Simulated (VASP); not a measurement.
# InAs: single point with PBE

Crystal: InAs.

```xyz
2
Lattice="0.0000 3.0933 3.0933 3.0933 0.0000 3.0933 3.0933 3.0933 0.0000" Properties=species:S:1:pos:R:3 pbc="T T T"
In    1.5466    1.5466    1.5466
As    0.0000    0.0000    0.0000
```

* Program: VASP 6.6.1
* Task: single point
* Functional: PBE
* Potentials or basis: VASP PAW PBE potentials, release 64 (In_d, As)
* Cutoff: 500 eV
* k mesh: 12 × 12 × 12
* Occupations: gaussian, width 0.1 eV
* Spin: no spin polarisation
* Dipole correction: no
* Further INCAR settings: ALGO = Normal; EDIFF = 1e-06; NBANDS = 16

| Item | Value |
| --- | --- |
| Pressure | 0.0 GPa |
| Band gap on the k mesh | zero (filled and empty bands touch) |

Levels at points of the mesh, in eV from the Fermi level:
```
           k point  band 6  band 7  band 8  band 9  band 10  band 11  band 12  band 13
(0.00, 0.00, 0.00)  -11.51   -0.61   -0.07   -0.07    -0.07     3.81     3.81     3.81
(0.50, 0.00, 0.00)  -10.24   -5.50   -0.96   -0.96     0.75     4.57     4.57     6.69
(0.50, 0.50, 0.00)   -9.77   -5.62   -2.17   -2.17     1.59     1.98     8.69     8.73
```

Run time: 38 s on 1 thread of Intel Xeon 8481C, on a shared host, peak memory 0.22 GiB.

Caveat: semilocal functionals underestimate gaps, and a narrow one can read as zero; spin-orbit coupling is left out, which moves the levels of the heavy elements.
